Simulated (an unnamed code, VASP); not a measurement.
**One calculation of WS2, two programs**

File POSCAR:

```
WS2
1.0
    3.2291329041      0.0000000000      0.0000000000
   -1.6145664521      2.7551833765      0.0000000000
    0.0000000000      0.0000000000     23.6881463475
W S
2 4
Direct
    0.3333333333      0.6666666667      0.6379434935
    0.6666666667      0.3333333333      0.3620565065
    0.3333333333      0.6666666667      0.2962425097
    0.6666666667      0.3333333333      0.5721038223
    0.3333333333      0.6666666667      0.4278961777
    0.6666666667      0.3333333333      0.7037574903
```

INCAR.step1

```
SYSTEM = WS2
PREC = Accurate
ENCUT = 520
ISMEAR = 0
SIGMA = 0.05
LREAL = .False.
LASPH = .True.
NELM = 60
NBANDS = 35
GGA = PE
ALGO = Normal
EDIFF = 1E-4
LWAVE = .True.
LCHARG = .False.
```

The input INCAR.step2:

```
SYSTEM = WS2
PREC = Accurate
ENCUT = 520
EDIFF = 1E-6
ISMEAR = 0
SIGMA = 0.05
LREAL = .False.
LASPH = .True.
NELM = 60
ALGO = Normal
ISIF = 2
LWAVE = .False.
LCHARG = .True.
METAGGA = R2SCAN
LMIXTAU = .True.
LELF = .True.
LVHAR = .True.
NBANDS = 35
ISTART = 1
```

KPOINTS

```
Automatic mesh
0
Gamma
  12 12 2
  0 0 0
```

Input for the unnamed code:

```yaml
crystal:
  lattice:
    - [3.2291329041, 0.0, 0.0]
    - [-1.6145664521, 2.7551833765, 0.0]
    - [0.0, 0.0, 23.6881463475]
  atoms:
    - { symbol: W, position: [0.3333333333, 0.6666666667, 0.6379434935] }
    - { symbol: W, position: [0.6666666667, 0.3333333333, 0.3620565065] }
    - { symbol: S, position: [0.3333333333, 0.6666666667, 0.2962425097] }
    - { symbol: S, position: [0.6666666667, 0.3333333333, 0.5721038223] }
    - { symbol: S, position: [0.3333333333, 0.6666666667, 0.4278961777] }
    - { symbol: S, position: [0.6666666667, 0.3333333333, 0.7037574903] }
basis:
  ecutwfc: 500
kpoints:
  mp_grid: { grid: [12, 12, 2] }
hamiltonian:
  xc: r2scan
scf:
  occupations: { method: gaussian, width: 0.05 }
output:
  forces: true
  stress: true
  eigenvalues: true
```

Change from the starting cell: strain +0.0150 x Voigt [1, 0, 0, 0, 0, 0], atoms carried along.

Alike in both runs: task single point; functional r2SCAN; k mesh 12 × 12 × 2; occupations gaussian, width 0.05 eV; no spin polarisation.

|  | VASP | unnamed code |
| --- | --- | --- |
| version | VASP 6.6.1 | unnamed code |
| potentials or method | VASP PAW PBE potentials, release 64 (W_sv, S) | scalar-relativistic, plane waves, PAW |
| plane-wave cutoff (eV) | 520 | 500 |
| valence electrons in the cell | 52 | 52 |

|  | VASP | unnamed code | unnamed code less VASP |
| --- | --- | --- | --- |
| gap on the k mesh at the Fermi level (eV) | 1.47 | 1.45 | -0.018 |
| least direct gap on the mesh (eV) | 1.82 | 1.82 | -0.004 |
| rms of the force components (eV/Å) | 0.077 | 0.085 | +0.0083 |

VASP's potentials were made for PBE, not for r2SCAN. Atom by atom the forces differ by 0.010 eV/Å (rms over components).

Neither program's run includes spin-orbit coupling.

Cost of the runs:

- unnamed code: 60 s of wall time on 1 thread of an Intel Xeon at 2.7 GHz, started by `dft run input.yaml --threads 1 --pin off --max-ram 2560MiB --backend cpu --events-out ev --progress --plain --runs-dir out`.

Each time is that of a single run on a host shared with other jobs, which can slow it. A time includes anything else that the run computed. The unnamed code was a development build.
